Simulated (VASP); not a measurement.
Here is a VASP 6.6.1 calculation.

Contents of INCAR:

```
PREC = Accurate
ENCUT = 400
EDIFF = 1E-6
ISMEAR = 0
SIGMA = 0.02
LREAL = F
LASPH = T
NELM = 120
ALGO = Normal
ISIF = 2
LWAVE = F
LCHARG = F
LDIPOL = T
IDIPOL = 3
DIPOL = 0.5 0.5 0.500
GGA = CA
NBANDS = 16
GGA_COMPAT = F
NELMDL = -8
```

KPOINTS

```
Automatic mesh
0
Gamma
  9 9 1
```

File POSCAR:

```
InP
1.0
    4.0120000000      0.0000000000      0.0000000000
   -2.0060000000      3.4744939200      0.0000000000
    0.0000000000      0.0000000000     28.0000000000
In P
1 1
Direct
    0.3333333333      0.6666666667      0.5051071429
    0.6666666667      0.3333333333      0.4948928571
```

Potentials or basis: VASP PAW LDA potentials, release 64 (In_d, P).

The run is started by

```bash
$ cat potpaw_LDA.64/In_d/POTCAR potpaw_LDA.64/P/POTCAR > POTCAR
$ mpirun -np 1 vasp_std > vasp.out
```

What does it give for the largest force?

0.305 eV/Å.

What does it give for the band gap on the k mesh?

1.59 eV (least direct gap 1.76 eV).

Forces on the atoms (eV/Å):
```
In   0.000  0.000  0.305
P    0.000  0.000 -0.305
```

Caveat: spin-orbit coupling is left out, which moves the levels of the heavy elements.

The LDA single point behind this (2 atoms in its input) took 2.1 min on one MPI rank of Intel Xeon 8481C. The host was shared, so the time is rough.
